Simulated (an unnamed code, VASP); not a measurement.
# CaO in VASP and in the unnamed code

```
Ca O
1.0
     3.34597    0.00000    0.00000
    -1.67298    2.89769    0.00000
     0.00000    0.00000    5.86644
Ca O
2 2
Direct
  0.00000 0.00000 0.00000
  0.00000 0.00000 0.50000
  0.33333 0.66667 0.25000
  0.66667 0.33333 0.75000
```

Alike in both runs: functional PBE; k mesh 9 × 9 × 6; occupations gaussian, width 0.02 eV; no spin polarisation.

The unnamed code relaxed the structure, and its values are those at the end. VASP's run is a single point on that final structure, the one shown.

|  | VASP | unnamed code |
| --- | --- | --- |
| version | VASP 6.6.1 | unnamed code |
| potentials or method | VASP PAW PBE potentials, release 64 (Ca_sv, O) | scalar-relativistic, plane waves, PAW |
| plane-wave cutoff (eV) | 520 | 420 |
| valence electrons in the cell | 32 | 32 |

```csv
,VASP,unnamed code,unnamed code less VASP
gap on the k mesh at the Fermi level (eV),3.79,3.80,+0.015
least direct gap on the mesh (eV),3.79,3.80,+0.015
pressure (GPa),0.6,0.0,-0.56
```

How long it took:

|  | VASP | unnamed code |
| --- | --- | --- |
| wall time | not given | 21 s |
| run on | 1 core | 1 thread |
| processor | Intel Xeon 6975P-C (Granite Rapids) | Arm Neoverse V1 |
| launch command | `mpirun -np 1 vasp_std > vasp.out` | `dft run input.yaml --threads 1 --pin off --max-ram 2560MiB --backend cpu --events-out ev --progress --plain --runs-dir out` |

Each time is that of a single run on a host shared with other jobs, which can slow it. The unnamed code's time covers its whole relaxation, of 7 steps. The unnamed code was a development build. These times show the scale of the cost.
